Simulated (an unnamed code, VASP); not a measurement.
# Two plane-wave programs on HgTe

File INCAR:

```
PREC = Accurate
ENCUT = 500
EDIFF = 1E-6
ISMEAR = 0
SIGMA = 0.1
LREAL = False
LASPH = True
NELM = 120
ALGO = Normal
ISIF = 2
LWAVE = False
LCHARG = False
GGA = PE
NBANDS = 16
GGA_COMPAT = False
```

KPOINTS

```
regular mesh
0
Gamma
  12 12 12
```

File POSCAR:

```
HgTe
1.0
    0.0000000000      2.9118626790      2.9118626790
    2.9118626790      0.0000000000      2.9118626790
    2.9118626790      2.9118626790      0.0000000000
Hg Te
1 1
Direct
    0.0000000000      0.0000000000      0.0000000000
    0.5000000000      0.5000000000      0.5000000000
```

Input for the unnamed code:

```yaml
crystal:
  lattice:
    - [0.0, 2.911862679, 2.911862679]
    - [2.911862679, 0.0, 2.911862679]
    - [2.911862679, 2.911862679, 0.0]
  atoms:
    - { symbol: Hg, position: [0.0, 0.0, 0.0] }
    - { symbol: Te, position: [0.5, 0.5, 0.5] }
basis:
  ecutwfc: 420
kpoints:
  mp_grid: { grid: [12, 12, 12] }
hamiltonian:
  xc: pbe
scf:
  occupations: { method: gaussian, width: 0.1 }
output:
  forces: true
  stress: true
  eigenvalues: true
```

Alike in both runs: task single point; functional PBE; k mesh 12 × 12 × 12; occupations gaussian, width 0.1 eV; no spin polarisation.

```csv
,VASP,unnamed code
version,VASP 6.6.1,unnamed code
potentials or method,"VASP PAW PBE potentials, release 64 (Hg, Te)","scalar-relativistic, plane waves, PAW"
plane-wave cutoff (eV),500,420
valence electrons in the cell,18,36
```

```tsv
	VASP	unnamed code	unnamed code less VASP
gap on the k mesh at the Fermi level (eV)	none	none	-
pressure (GPa)	11.7	11.4	-0.26
```

A gap of «none» marks a metal or a gap that the smearing closes. The functional is the same, so the differences come from potentials, cutoffs and numerics. VASP's potentials hold 18 valence electrons a cell and the unnamed code's 36, so a difference there can come from the potentials and not from the codes.

Spin-orbit coupling is off throughout.
